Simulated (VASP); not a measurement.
Here is a VASP 6.6.1 calculation.

Contents of INCAR:

```
SYSTEM = TiO2
PREC = Accurate ; ENCUT = 600
EDIFF = 1E-6 ; ISMEAR = 0
SIGMA = 0.02 ; LREAL = .FALSE.
LASPH = .TRUE. ; NELM = 120
ALGO = Normal ; ISIF = 2
LWAVE = .FALSE. ; LCHARG = .FALSE.
GGA = PE ; NBANDS = 33
GGA_COMPAT = .FALSE.
```

The input KPOINTS:

```
Automatic mesh
0
G
  10 10 10
  0 0 0
```

POSCAR

```
TiO2
1.0
   -1.8992809545      1.8992809545      4.8512391955
    1.8992809545     -1.8992809545      4.8512391955
    1.8992809545      1.8992809545     -4.8512391955
Ti O
2 4
Direct
    0.0000000000      0.0000000000      0.0000000000
    0.7500000000      0.2500000000      0.5000000000
    0.2064183713      0.2064183713      0.0000000000
    0.9564183713      0.4564183713      0.5000000000
    0.5435816287      0.0435816287      0.5000000000
    0.7935816287      0.7935816287      0.0000000000
```

Potentials or basis: VASP PAW PBE potentials, release 64 (Ti_sv, O).

The run is started by

```console
$ cat potpaw_PBE.64/Ti_sv/POTCAR potpaw_PBE.64/O/POTCAR > POTCAR
$ mpirun -np 1 vasp_std > vasp.out
```

Task: Predict the band gap on the k mesh.

Result: 2.11 eV (least direct gap 2.41 eV).

Task: Estimate the pressure.

Result: 0.5 GPa.

Task: Predict the largest force.

Result: 0.019 eV/Å.

Forces in eV/Å, atoms in the order of the input:
```
Ti   0.000  0.000  0.000
Ti   0.000  0.000  0.000
O    0.000  0.000  0.019
O    0.000  0.000  0.019
O    0.000  0.000 -0.019
O    0.000  0.000 -0.019
```

A k mesh can miss the band edges. A hybrid or GW would open this gap; PBE tends to underestimate it.

The PBE single point behind this (6 atoms in its input) took 14 min of wall time on one MPI rank of AMD EPYC 7R13 (Zen 3). The host was shared with other jobs, which can slow a run.
